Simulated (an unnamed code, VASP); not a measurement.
## One calculation of BaTiO3, two programs

```
Ba Ti O
1.0
     4.01120    0.00000    0.00000
     0.00000    4.01120    0.00000
     0.00000    0.00000    4.12677
Ba Ti O
1 1 3
Direct
  0.00000 0.00000 0.99551
  0.50000 0.50000 0.48120
  0.50000 0.50000 0.03153
  0.50000 0.00000 0.51738
  0.00000 0.50000 0.51738
```

Alike in both runs: functional PBE; k mesh 8 × 8 × 8; occupations gaussian, width 0.02 eV; no spin polarisation; Hubbard terms Ti d U = 4.0 eV.

The unnamed code relaxed the structure, and its values are those at the end. VASP's run is a single point on that final structure, the one shown.

|  | VASP | unnamed code |
| --- | --- | --- |
| version | VASP 6.6.1 | unnamed code |
| potentials or method | VASP PAW PBE potentials, release 64 (Ba_sv, Ti_sv, O) | scalar-relativistic, plane waves, PAW |
| plane-wave cutoff (eV) | 520 | 420 |
| valence electrons in the cell | 40 | 40 |

```csv
,VASP,unnamed code,unnamed code less VASP
gap on the k mesh at the Fermi level (eV),2.23,2.27,+0.037
least direct gap on the mesh (eV),2.70,2.72,+0.014
pressure (GPa),3.5,0.0,-3.48
rms of the force components (eV/Å),0.206,0.001,-0.2053
```

The programs project onto different local orbitals, so the same U acts differently, and such runs can settle in different states.

Spin-orbit coupling is off throughout.

How long it took:

|  | unnamed code | VASP |
| --- | --- | --- |
| wall time | 93 s | not given |
| run on | 2 threads | 1 core |
| processor | Intel Xeon Platinum 8375C (Ice Lake) | Intel Xeon 6975P-C (Granite Rapids) |
| launch command | `dft run input.yaml --threads 2 --pin off --max-ram 5120MiB --backend cpu --events-out ev --progress --plain --runs-dir out` | `mpirun -np 1 vasp_std > vasp.out` |

Each time is that of a single run on a shared host, so it is rough. The unnamed code's time covers its whole relaxation, of 12 steps. The unnamed code was a development build. These times show the scale of the cost.
